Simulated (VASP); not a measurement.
A run of VASP 6.6.1:

POSCAR

```
Ti5Al11
1.0
    4.1516281206      0.0000000000      0.0000000000
    0.0000000000      4.1516281206      0.0000000000
    0.0000000000      0.0000000000     17.4377020182
Ti Al
5 11
Direct
    0.5000000000      0.5000000000      0.3764198900
    0.0000000000      0.0000000000      0.8795960400
    0.0000000000      0.0000000000      0.1191491900
    0.5000000000      0.5000000000      0.6167920600
    0.5000000000      0.5000000000      0.1337909100
    0.5000000000      0.0000000000      0.0019307800
    0.0000000000      0.5000000000      0.4984478900
    0.5000000000      0.0000000000      0.4984478900
    0.0000000000      0.5000000000      0.0019307800
    0.0000000000      0.5000000000      0.2500087300
    0.5000000000      0.0000000000      0.7493913900
    0.5000000000      0.0000000000      0.2500087300
    0.0000000000      0.5000000000      0.7493913900
    0.0000000000      0.0000000000      0.6245094100
    0.0000000000      0.0000000000      0.3742604900
    0.5000000000      0.5000000000      0.8759254100
```

INCAR.step1

```
PREC     = Accurate       # precision mode
ENCUT    = 520            # plane-wave cutoff, eV
ISMEAR   = 0              # smearing method
SIGMA    = 0.05           # smearing width, eV
LREAL    = Auto         
LASPH    = T              # aspherical terms in the spheres
NELM     = 100            # most SCF steps
NBANDS   = 60             # bands
GGA      = PE             # functional
ALGO     = Normal         # electronic algorithm
EDIFF    = 1E-4           # SCF threshold, eV
LWAVE    = T              # write WAVECAR
LCHARG   = F              # write CHGCAR
```

INCAR.step2

```
PREC     = Accurate       # precision mode
ENCUT    = 520            # plane-wave cutoff, eV
EDIFF    = 1E-6           # SCF threshold, eV
ISMEAR   = 0              # smearing method
SIGMA    = 0.05           # smearing width, eV
LREAL    = Auto         
LASPH    = T              # aspherical terms in the spheres
NELM     = 100            # most SCF steps
ALGO     = Normal         # electronic algorithm
ISIF     = 2              # what is computed and relaxed
LWAVE    = F              # write WAVECAR
LCHARG   = F              # write CHGCAR
METAGGA  = R2SCAN         # meta-GGA
LMIXTAU  = T            
NBANDS   = 60             # bands
ISTART   = 1
```

Contents of KPOINTS:

```
regular mesh
0
Gamma
  10 10 2
```

Potentials or basis: VASP PAW PBE potentials, release 64 (Ti_sv, Al).

The run is started by

```bash
$ cat potpaw_PBE.64/Ti_sv/POTCAR potpaw_PBE.64/Al/POTCAR > POTCAR
$ cp INCAR.step1 INCAR
$ mpirun -np 1 vasp_std > vasp.out
$ cp INCAR.step2 INCAR
$ mpirun -np 1 vasp_std > vasp.out
```

Hardware: 1 thread of Oxide Virtual Turin-like Processor, with other jobs on the host.

Q: Estimate the wall time of this run.

A: Wall time 99 min on 1 thread of Oxide Virtual Turin-like Processor (shared host), peak memory 0.65 GiB. Counts: k points 42.
